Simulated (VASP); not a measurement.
Input of a VASP 6.6.1 run:

File INCAR:

```
  PREC = Accurate
  ENCUT = 520
  EDIFF = 1E-6
  ISMEAR = 0
  SIGMA = 0.05
  LREAL = False
  LASPH = True
  NELM = 120
  ALGO = Normal
  ISIF = 2
  LWAVE = False
  LCHARG = True
  LDIPOL = True
  IDIPOL = 3
  DIPOL = 0.5 0.5 0.352
  GGA = PE
  IVDW = 12
  LELF = True
  LVHAR = True
  LVACPOTAV = True
  NBANDS = 16
  GGA_COMPAT = False
  NELMDL = -8
```

KPOINTS

```
regular mesh
0
Gamma
  12 12 1
```

File POSCAR:

```
BN
1.0
    2.5081782805      0.0000000000      0.0000000000
   -1.2540891402      2.1721461081      0.0000000000
    0.0000000000      0.0000000000     17.5000000000
B N
2 2
Direct
    0.3333333333      0.6666666667      0.2571428571
    0.8333333333      1.0000000000      0.4474285714
    0.6666666667      0.3333333333      0.2571428571
    0.5000000000      1.3333333333      0.4474285714
```

Potentials or basis: VASP PAW PBE potentials, release 64 (B, N).

The run is started by

```sh
$ cat potpaw_PBE.64/B/POTCAR potpaw_PBE.64/N/POTCAR > POTCAR
$ mpirun -np 1 vasp_std > vasp.out
```

Question: Estimate the band gap on the k mesh.

Answer: 3.98 eV (least direct gap 4.22 eV).

Question: Estimate the largest force.

Answer: 0.063 eV/Å.

Question: Predict the dispersion energy per atom.

Answer: -0.106 eV.

Forces on the atoms (eV/Å):
```
B   -0.008 -0.003 -0.025
B    0.008  0.003  0.025
N    0.035  0.002 -0.053
N   -0.035 -0.002  0.053
```

Caveat: the cell differs from its parent crystal (layers slid over each other).

The PBE+D3(BJ) single point behind this (4 atoms in its input) needed 3.6 min of wall time on one MPI rank of Intel Xeon (Emerald Rapids). The host was shared with other jobs, which can slow a run.
